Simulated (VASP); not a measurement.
Input of a VASP 6.6.1 run:

INCAR

```
SYSTEM = ZnSe
PREC = Accurate
ENCUT = 500
EDIFF = 1E-6
ISMEAR = 0
SIGMA = 0.01
LREAL = .False.
LASPH = .True.
NELM = 120
ALGO = Normal
ISIF = 2
LWAVE = .False.
LCHARG = .False.
GGA = PE
NBANDS = 16
GGA_COMPAT = .False.
```

KPOINTS

```
regular mesh
0
Gamma
  9 9 9
  0 0 0
```

POSCAR

```
ZnSe
1.0
    0.0468278286      2.9003465265      2.9003465265
    2.9003465265      0.0468278286      2.9003465265
    2.9003465265      2.9003465265      0.0468278286
Zn Se
1 1
Direct
    0.0012118169      0.0012118169      0.0012118169
    0.2487881831      0.2487881831      0.2487881831
```

Potentials or basis: VASP PAW PBE potentials, release 64 (Zn, Se).

Command:

```bash
$ cat potpaw_PBE.64/Zn/POTCAR potpaw_PBE.64/Se/POTCAR > POTCAR
$ mpirun -np 1 vasp_std > vasp.out
```

Estimate the band gap on the k mesh.

1.06 eV, direct.

Estimate the pressure.

-0.4 GPa.

Stress tensor (GPa, compression positive):
```
-0.39 -0.61 -0.61
-0.61 -0.39 -0.61
-0.61 -0.61 -0.39
```

A hybrid or GW would open this gap; PBE tends to underestimate it.

Run time: the PBE single point behind this (2 atoms in its input) took 64 s of wall time on one MPI rank of Intel Xeon Platinum 8259CL (Skylake/Cascade Lake). The host was shared with other jobs, which can slow a run.
